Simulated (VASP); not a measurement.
Wanted: the native input for a VASP 6.6.1 run.

* Task: electric field gradients
* Functional: PBEsol
* Potentials or basis: VASP PAW PBE potentials, release 64 (Ti_sv)
* Cutoff: 400 eV
* k mesh: 14 × 14 × 8
* Occupations: fermi-dirac, width 0.05 eV
* Spin: no spin polarisation
* Dipole correction: no
* Further INCAR settings: ALGO = Normal; EDIFF = 1e-08; NBANDS = 19

The structure of Ti lies in POSCAR:

```
Ti
1.0
    2.9204978818      0.0000000000      0.0000000000
   -1.4602489409      2.5292253573      0.0000000000
    0.0000000000      0.0000000000      4.6860000000
Ti
2
Direct
    0.3333333333      0.6666666667      0.2500000000
    0.6666666667      0.3333333333      0.7500000000
```

This cell differs from its parent crystal: equal xx and yy strain of -1 %.

One way to write it, as run:

INCAR

```
SYSTEM = Ti
ALGO = Normal
EDIFF = 1E-8
ENCUT = 400
GGA = PS
GGA_COMPAT = .False.
ISIF = 2
ISMEAR = -1
LASPH = .True.
LCHARG = .False.
LEFG = .True.
LREAL = .False.
LWAVE = .False.
NBANDS = 19
NELM = 120
PREC = Accurate
SIGMA = 0.05
```

KPOINTS

```
k-points
0
Gamma
  14 14 8
  0 0 0
```

Potentials or basis: VASP PAW PBE potentials, release 64 (Ti_sv).

Launch:

```sh
$ cat potpaw_PBE.64/Ti_sv/POTCAR > POTCAR
$ mpirun -np 1 vasp_std > vasp.out
```

It gave:

```
Pressure                                : -4.8 GPa
Band gap on the k mesh                  : zero (bands 12 and 13 overlap by 1.06 eV)
Largest electric field gradient by atom : Ti +15.4 V/Å²
```

Caveat: the cell differs from its parent crystal (equal xx and yy strain of -1 %); the cell stands under tension; without QUAD_EFG the Cq values of the log hold for a quadrupole moment of 1 mb, not for the nuclei; the PAW data sets were made with another functional, which shifts forces and pressure a little.

It used 91 s of CPU time on 1 thread of Intel Xeon 8481C, with other jobs on the host.
